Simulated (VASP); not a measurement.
# HgPt (Cm) in VASP: further runs, part 2 of 2

VASP 6.6.1. The steps go on from the part before.

## (3) Electric field gradients, LDA (shortest bond scaled by 0.82)

INCAR reads:

```
  PREC = Accurate
  ENCUT = 520
  EDIFF = 1E-8
  ISMEAR = -1
  SIGMA = 0.05
  LREAL = F
  LASPH = T
  NELM = 100
  ALGO = Normal
  ISIF = 2
  LWAVE = F
  LCHARG = F
  GGA = CA
  LEFG = T
  NBANDS = 18
```

KPOINTS reads:

```
Automatic mesh
0
Gamma
  10 10 8
```

POSCAR reads:

```
HgPt
1.0
    2.9710000000      0.0000000000      0.0000000000
    0.0000000000      2.9710000000      0.0000000000
    0.0000000000      0.0000000000      3.8250000000
Hg Pt
1 1
Direct
   -0.0450000000     -0.0450000000     -0.0450000000
    0.5450000000      0.5450000000      0.5450000000
```

Potentials or basis: VASP PAW LDA potentials, release 64 (Hg, Pt).

The run is started by

```
$ cat potpaw_LDA.64/Hg/POTCAR potpaw_LDA.64/Pt/POTCAR > POTCAR
$ mpirun -np 1 vasp_std > vasp.out
```

OUTCAR:

```text
PREC = Accurate
   ENCUT = 520
   EDIFF = 1E-8
   ISMEAR = -1
   LREAL = F
   LASPH = T
   NELM = 100
   ISIF = 2
   GGA = CA

 ion  position               nearest neighbor table
   1  0.955  0.955  0.955-   2 2.33   2 2.65   2 2.65   2 2.84   2 2.93   2 3.11   2 3.11   2 3.35

   2  0.545  0.545  0.545-   1 2.33   1 2.65   1 2.65   1 2.84   1 2.93   1 3.11   1 3.11   1 3.35

  LATTYP: Found a simple tetragonal cell.
 ALAT       =     2.9710000000
 C/A-ratio  =     1.2874453046

  Lattice vectors:

 A1 = (   2.9710000000,   0.0000000000,   0.0000000000)
 A2 = (   0.0000000000,   2.9710000000,   0.0000000000)
 A3 = (   0.0000000000,   0.0000000000,   3.8250000000)

Analysis of symmetry for initial positions (statically):
=====================================================================
 Subroutine PRICEL returns:
 Original cell was already a primitive cell.

 Routine SETGRP: Setting up the symmetry group for a
 simple tetragonal supercell.

 Subroutine GETGRP returns: Found  2 space group operations
 (whereof  2 operations were pure point group operations)
 out of a pool of 16 trial point group operations.

The static configuration has the point symmetry C_1h.

Analysis of symmetry for dynamics (positions and initial velocities):
=====================================================================
 Subroutine PRICEL returns:
 Original cell was already a primitive cell.

 Routine SETGRP: Setting up the symmetry group for a
 simple tetragonal supercell.

 Subroutine GETGRP returns: Found  2 space group operations
 (whereof  2 operations were pure point group operations)
 out of a pool of 16 trial point group operations.

The dynamic configuration has the point symmetry C_1h.

 Subroutine INISYM returns: Found  2 space group operations
 (whereof  2 operations are pure point group operations),
 and found     1 'primitive' translations

----------------------------------------------------------------------------------------

                                     Primitive cell

  volume of cell :      33.7627

  direct lattice vectors                    reciprocal lattice vectors
     2.971000000  0.000000000  0.000000000     0.336587008  0.000000000  0.000000000
     0.000000000  2.971000000  0.000000000     0.000000000  0.336587008  0.000000000
     0.000000000  0.000000000  3.825000000     0.000000000  0.000000000  0.261437908

  length of vectors
     2.971000000  2.971000000  3.825000000     0.336587008  0.336587008  0.261437908

  position of ions in fractional coordinates (direct lattice)
     0.955000000  0.955000000  0.955000000
     0.545000000  0.545000000  0.545000000

  ion indices of the primitive-cell ions
   primitive index   ion index
                 1           1
                 2           2

----------------------------------------------------------------------------------------

 KPOINTS: Automatic mesh

Automatic generation of k-mesh.
 Grid dimensions read from file:
[... 71 lines left out ...]
   ISIF   =      2    stress and relaxation
   ISYM   =      2    0-nonsym 1-usesym 2-fastsym
   POTIM  = 0.5000    time-step for ionic-motion
   TEBEG  =    0.0;   TEEND  =   0.0 temperature during run
   PSTRESS=    0.0 pullay stress
   NELECT =      22.0000    total number of electrons
   NUPDOWN=      -1.0000    fix difference up-down
   EMIN   =  10.00;   EMAX   =-10.00  energy-range for DOS
   EFERMI =   0.00;   METHOD = LEGACY
   ISMEAR =    -1;   SIGMA  =   0.05  broadening in eV -4-tet -1-fermi 0-gaus
   EFERMI_NEDOS =   21; number of points for ismear=-14 and -15
   IALGO  =     38    algorithm
   IMIX   =      4    mixing-type and parameters
     AMIX     =   0.40;   BMIX     =  1.00
     AMIX_MAG =   1.60;   BMIX_MAG =  1.00
  volume/ion in A,a.u.               =      16.88       113.92
  Fermi-wavevector in a.u.,A,eV,Ry     =   1.419287  2.682063 27.407233  2.014375
  Thomas-Fermi vector in A             =   2.540323
   LORBIT       =      0    0 simple, 1 ext, 2 COOP (PROOUT), +10 PAW based schemes
   GGA     = CA    functional components
   LHFCALC =     F    Hartree Fock is set to
   AEXX    =    0.0000 exact exchange contribution
   IVDW    =     0    specifies the selected vdW correction
   LEPSILON=     F    determine dielectric tensor
   LRPA    =     F    only Hartree local field effects (RPA)
 non-spin polarized calculation
  energy-cutoff  :      520.00
  volume of cell :       33.76
 maximum number of plane-waves:       942
 NGX is ok and might be reduce to    24
   NGX = 11   NGY = 11   NGZ = 15

 number of electron      22.0000002 magnetization

 Free energy of the ion-electron system (eV)
  ---------------------------------------------------
  ext. energy  EPLUGINS =         0.00000000
  ---------------------------------------------------
  free energy    TOTEN  =        -7.28814388 eV

  energy without entropy =       -7.28424176  energy(sigma->0) =       -7.28619282

 E-fermi :   7.4177     XC(G=0): -12.9526

 val. band max:        7.3972409132   @ k =   0.1000  -0.3000   0.3750
 cond. band min:       7.4476364797   @ k =   0.4000   0.2000   0.5000
 fundamental gap:      0.0503955665
 Fermi energy:         7.4176553059

 k-point     1 :       0.0000    0.0000    0.0000
  band No.  band energies     occupation
      1      -3.4203      2.00000
      2      -1.7685      2.00000
      3      -1.5102      2.00000
      4      -0.3604      2.00000
      5       0.1424      2.00000
      6       0.7862      2.00000
[... 481 lines left out ...]
      5       0.0451      2.00000
      6       1.0519      2.00000
[... 10 lines left out ...]
     17      20.7288      0.00000
     18      22.3713      0.00000

 [... further k-points ...]

------------------------ aborting loop because EDIFF is reached ----------------------------------------

  FORCE on cell =-STRESS in cart. coord.  units (eV):
  Direction    XX          YY          ZZ          XY          YZ          ZX
  --------------------------------------------------------------------------------------
  -------------------------------------------------------------------------------------
  Total        4.7856336      4.7856336      6.5843530      2.1497607      3.8728179      3.8728179
  in kB      227.0979886    227.0979886    312.4546184    102.0149810    183.7811295    183.7811304
  external PRESSURE =     255.5501985 kB  Pullay stress =       0.0000000 kB

 VOLUME and BASIS-vectors are now :
 -----------------------------------------------------------------------------
  energy-cutoff  :      520.00
  volume of cell :       33.76
      direct lattice vectors                 reciprocal lattice vectors
     2.971000000  0.000000000  0.000000000     0.336587008  0.000000000  0.000000000
     0.000000000  2.971000000  0.000000000     0.000000000  0.336587008  0.000000000
     0.000000000  0.000000000  3.825000000     0.000000000  0.000000000  0.261437908

 POSITION                                       TOTAL-FORCE (eV/Angst)
 -----------------------------------------------------------------------------------
      2.83730      2.83730      3.65287         2.820634      2.820634      5.446328
      1.61920      1.61920      2.08463        -2.820634     -2.820634     -5.446328
 -----------------------------------------------------------------------------------
    total drift:                               -0.000243     -0.000243      0.000160

  FREE ENERGIE OF THE ION-ELECTRON SYSTEM (eV)
  ---------------------------------------------------
  free  energy   TOTEN  =        -7.2881438830 eV

  energy  without entropy=       -7.2842417647  energy(sigma->0) =       -7.28619282

 Electric field gradients (V/A^2)
---------------------------------------------------------------------
 ion       V_xx      V_yy      V_zz      V_xy      V_xz      V_yz
---------------------------------------------------------------------
   1      36.161    36.161   -72.322   -12.819   -62.435   -62.435
   2     -38.957   -38.957    77.914   -30.543   -65.956   -65.956
---------------------------------------------------------------------

 Electric field gradients after diagonalization (V/A^2)
 (convention: |V_zz| > |V_xx| > |V_yy|)
----------------------------------------------------------------------
 ion       V_xx      V_yy      V_zz     asymmetry (V_yy - V_xx)/ V_zz
----------------------------------------------------------------------
   1      75.930    48.980  -124.910       0.216
   2    -114.675    -8.414   123.090       0.863
----------------------------------------------------------------------

           NMR quadrupolar parameters

 Cq : quadrupolar parameter    Cq=e*Q*V_zz/h
 eta: asymmetry parameters     (V_yy - V_xx)/ V_zz
 Q  : nuclear electric quadrupole moment in mb (millibarn)
----------------------------------------------------------------------
 ion       Cq(MHz)       eta       Q (mb)
----------------------------------------------------------------------
   1      -0.302       0.216       1.000
   2       0.298       0.863       1.000
----------------------------------------------------------------------
```

Wall time 3.2 min (1 thread of Oxide Virtual Turin-like, shared host); peak memory 0.21 GiB.

What came out:

| Item | Value |
| --- | --- |
| Free energy | -7.2881 eV |
| Pressure | 25.6 GPa |
| Largest force | 6.751 eV/Å |
| Band gap on the k mesh | zero (bands 11 and 12 overlap by 3.39 eV) |
| Largest electric field gradient by atom | Hg -124.9; Pt +123.1 V/Å² |

Forces in eV/Å, atoms in the order of the input:
```
Hg   2.821  2.821  5.446
Pt  -2.821 -2.821 -5.446
```

Stress tensor (GPa, compression positive):
```
22.71 10.20 18.38
10.20 22.71 18.38
18.38 18.38 31.25
```

Levels at points of the mesh, in eV from the Fermi level:
| k point | band 7 | band 8 | band 9 | band 10 | band 11 | band 12 | band 13 | band 14 | band 15 | band 16 |
| --- | --- | --- | --- | --- | --- | --- | --- | --- | --- | --- |
| (0.00, 0.00, 0.00) | -4.04 | -3.42 | -1.62 | -1.35 | -0.88 | 2.33 | 6.29 | 9.01 | 9.05 | 15.02 |
| (0.50, 0.00, 0.00) | -4.16 | -3.57 | -3.14 | -2.16 | -1.38 | 0.70 | 7.07 | 8.84 | 11.25 | 13.02 |
| (0.50, 0.50, 0.00) | -2.45 | -2.01 | -1.72 | -0.25 | -0.04 | 0.54 | 3.98 | 5.19 | 9.83 | 10.83 |
| (0.00, 0.00, 0.50) | -5.93 | -3.97 | -2.17 | -2.02 | -1.85 | -1.00 | 11.69 | 11.77 | 13.70 | 13.70 |
| (0.50, 0.00, 0.50) | -3.80 | -2.23 | -1.80 | -1.48 | -1.26 | -0.58 | 2.43 | 3.16 | 14.05 | 14.35 |
| (0.50, 0.50, 0.50) | -4.51 | -4.39 | -1.58 | -0.23 | 1.87 | 3.89 | 4.71 | 5.40 | 6.12 | 7.70 |

Electric field gradients, principal values (V/Å²):
| atom | least | middle | greatest (by size) |
| --- | --- | --- | --- |
| 1 Hg | 48.980 | 75.930 | -124.910 |
| 2 Pt | -8.414 | -114.675 | 123.090 |

Caveat: the cell differs from its parent crystal (shortest bond scaled by 0.82); the stress differs along the axes, from 23 to 31 GPa; without QUAD_EFG the Cq values of the log hold for a quadrupole moment of 1 mb, not for the nuclei; spin-orbit coupling is left out, which moves the levels of the heavy elements; forces of over 1 eV/Å act on the atoms, so gaps and moduli don't describe the material at rest.

## (4) Electric field gradients, LDA (shortest bond scaled by 0.76)

INCAR reads:

```
PREC = Accurate ; ENCUT = 520
EDIFF = 1E-8 ; ISMEAR = -1
SIGMA = 0.05 ; LREAL = False
LASPH = True ; NELM = 100
ALGO = Normal ; ISIF = 2
LWAVE = False ; LCHARG = False
GGA = CA ; LEFG = True
NBANDS = 18
```

KPOINTS reads:

```
regular mesh
0
Gamma
  10 10 8
```

POSCAR reads:

```
HgPt
1.0
    2.9710000000      0.0000000000      0.0000000000
    0.0000000000      2.9710000000      0.0000000000
    0.0000000000      0.0000000000      3.8250000000
Hg Pt
1 1
Direct
   -0.0600000000     -0.0600000000     -0.0600000000
    0.5600000000      0.5600000000      0.5600000000
```

Potentials or basis: VASP PAW LDA potentials, release 64 (Hg, Pt).

The run is started by

```
$ cat potpaw_LDA.64/Hg/POTCAR potpaw_LDA.64/Pt/POTCAR > POTCAR
$ mpirun -np 1 vasp_std > vasp.out
```

OUTCAR:

```text
PREC = Accurate
   ENCUT = 520
   EDIFF = 1E-8
   ISMEAR = -1
   LREAL = False
   LASPH = True
   NELM = 100
   ISIF = 2
   GGA = CA

 ion  position               nearest neighbor table
   1  0.940  0.940  0.940-   2 2.16   2 2.60   2 2.60   2 2.86   2 2.98   2 3.21   2 3.21   2 3.52

   2  0.560  0.560  0.560-   1 2.16   1 2.60   1 2.60   1 2.86   1 2.98   1 3.21   1 3.21   1 3.52

  LATTYP: Found a simple tetragonal cell.
 ALAT       =     2.9710000000
 C/A-ratio  =     1.2874453046

  Lattice vectors:

 A1 = (   2.9710000000,   0.0000000000,   0.0000000000)
 A2 = (   0.0000000000,   2.9710000000,   0.0000000000)
 A3 = (   0.0000000000,   0.0000000000,   3.8250000000)

Analysis of symmetry for initial positions (statically):
=====================================================================
 Subroutine PRICEL returns:
 Original cell was already a primitive cell.

 Routine SETGRP: Setting up the symmetry group for a
 simple tetragonal supercell.

 Subroutine GETGRP returns: Found  2 space group operations
 (whereof  2 operations were pure point group operations)
 out of a pool of 16 trial point group operations.

The static configuration has the point symmetry C_1h.

Analysis of symmetry for dynamics (positions and initial velocities):
=====================================================================
 Subroutine PRICEL returns:
 Original cell was already a primitive cell.

 Routine SETGRP: Setting up the symmetry group for a
 simple tetragonal supercell.

 Subroutine GETGRP returns: Found  2 space group operations
 (whereof  2 operations were pure point group operations)
[... 159 lines left out ...]
      1      -3.4605      2.00000
      2      -2.1320      2.00000
      3      -1.8066      2.00000
      4      -1.0307      2.00000
      5      -0.1187      2.00000
      6       0.6758      2.00000
[... 481 lines left out ...]
      5      -0.1676      2.00000
      6       0.9083      2.00000
[... 10 lines left out ...]
     17      20.8058      0.00000
     18      22.2489      0.00000

 [... further k-points ...]

------------------------ aborting loop because EDIFF is reached ----------------------------------------

  FORCE on cell =-STRESS in cart. coord.  units (eV):
  Direction    XX          YY          ZZ          XY          YZ          ZX
  --------------------------------------------------------------------------------------
  -------------------------------------------------------------------------------------
  Total        9.5096790      9.5096790     13.2190267      5.2081933      8.3984268      8.3984267
  in kB      451.2733626    451.2733626    627.2971563    247.1501817    398.5398737    398.5398727
  external PRESSURE =     509.9479605 kB  Pullay stress =       0.0000000 kB

 VOLUME and BASIS-vectors are now :
 -----------------------------------------------------------------------------
  energy-cutoff  :      520.00
  volume of cell :       33.76
      direct lattice vectors                 reciprocal lattice vectors
     2.971000000  0.000000000  0.000000000     0.336587008  0.000000000  0.000000000
     0.000000000  2.971000000  0.000000000     0.000000000  0.336587008  0.000000000
     0.000000000  0.000000000  3.825000000     0.000000000  0.000000000  0.261437908

 POSITION                                       TOTAL-FORCE (eV/Angst)
 -----------------------------------------------------------------------------------
      2.79274      2.79274      3.59550         6.086906      6.086906     10.298106
      1.66376      1.66376      2.14200        -6.086906     -6.086906    -10.298106
 -----------------------------------------------------------------------------------
    total drift:                               -0.000109     -0.000109      0.000118

  FREE ENERGIE OF THE ION-ELECTRON SYSTEM (eV)
  ---------------------------------------------------
  free  energy   TOTEN  =        -5.6500269617 eV

  energy  without entropy=       -5.6456384168  energy(sigma->0) =       -5.64783269

 Electric field gradients (V/A^2)
---------------------------------------------------------------------
 ion       V_xx      V_yy      V_zz      V_xy      V_xz      V_yz
---------------------------------------------------------------------
   1      20.527    20.527   -41.054   -22.605   -91.694   -91.694
   2     -31.816   -31.816    63.631   -64.520  -116.741  -116.741
---------------------------------------------------------------------

 Electric field gradients after diagonalization (V/A^2)
 (convention: |V_zz| > |V_xx| > |V_yy|)
----------------------------------------------------------------------
 ion       V_xx      V_yy      V_zz     asymmetry (V_yy - V_xx)/ V_zz
----------------------------------------------------------------------
   1     109.565    43.132  -152.697       0.435
   2     167.098    32.704  -199.803       0.673
----------------------------------------------------------------------

           NMR quadrupolar parameters

 Cq : quadrupolar parameter    Cq=e*Q*V_zz/h
 eta: asymmetry parameters     (V_yy - V_xx)/ V_zz
 Q  : nuclear electric quadrupole moment in mb (millibarn)
----------------------------------------------------------------------
 ion       Cq(MHz)       eta       Q (mb)
----------------------------------------------------------------------
   1      -0.369       0.435       1.000
   2      -0.483       0.673       1.000
----------------------------------------------------------------------
```

stdout:

```text
POSCAR found type information on POSCAR HgPt
 POSCAR found :  2 types and       2 ions
 scaLAPACK will be used
 LDA part: xc-table for (Slater(with rela. corr.)+CA(PZ))
 , standard interpolation
 POSCAR, INCAR and KPOINTS ok, starting setup
 FFT: planning ... GRIDC
 FFT: planning ... GRID_SOFT
 FFT: planning ... GRID
 WAVECAR not read
 entering main loop
ion   1

ion   2
```

Wall time 3.1 min (1 thread of Oxide Virtual Turin-like, shared host); peak memory 0.22 GiB.

What came out:

- Free energy: -5.6500 eV
- Pressure: 51.0 GPa
- Largest force: 13.422 eV/Å
- Band gap on the k mesh: zero (bands 11 and 12 overlap by 3.27 eV)
- Largest electric field gradient by atom: Hg -152.7; Pt -199.8 V/Å²

Forces in eV/Å, atoms in the order of the input:
```
Hg    6.087   6.087  10.298
Pt   -6.087  -6.087 -10.298
```

Electric field gradients, principal values (V/Å²):
```csv
atom,least,middle,greatest (by size)
1 Hg,43.132,109.565,-152.697
2 Pt,32.704,167.098,-199.803
```

Caveat: the cell differs from its parent crystal (shortest bond scaled by 0.76); the stress differs along the axes, from 45 to 63 GPa; without QUAD_EFG the Cq values of the log hold for a quadrupole moment of 1 mb, not for the nuclei; spin-orbit coupling is left out, which moves the levels of the heavy elements; forces of over 1 eV/Å act on the atoms, so gaps and moduli don't describe the material at rest.

## (5) Overview

```csv
cell,gap on the mesh (eV),pressure (GPa),largest force (eV/Å)
"as given, shortest bond scaled by 1.1",none,7.3,2.46
"as given, shortest bond scaled by 0.82",none,25.6,6.75
"as given, shortest bond scaled by 0.76",none,51.0,13.42
```

Alike in all rows: task electric field gradients; level LDA; potentials or basis VASP PAW LDA potentials, release 64 (Hg, Pt); no spin polarisation; k mesh 10 × 10 × 8; cutoff (eV) 520; smearing fermi-dirac 0.05 eV.

Caveats: spin-orbit coupling is left out, which moves the levels of the heavy elements; forces of over 1 eV/Å act on the atoms, so gaps and moduli don't describe the material at rest; the cell stands under pressure (at least some runs); the stress differs along the axes, from 23 to 31 GPa (at least some runs); the stress differs along the axes, from 45 to 63 GPa (at least some runs).

Absolute energies hang on the potentials; compare differences alone.

The gap in the log of VASP goes by the Fermi energy; the results here count the filled bands.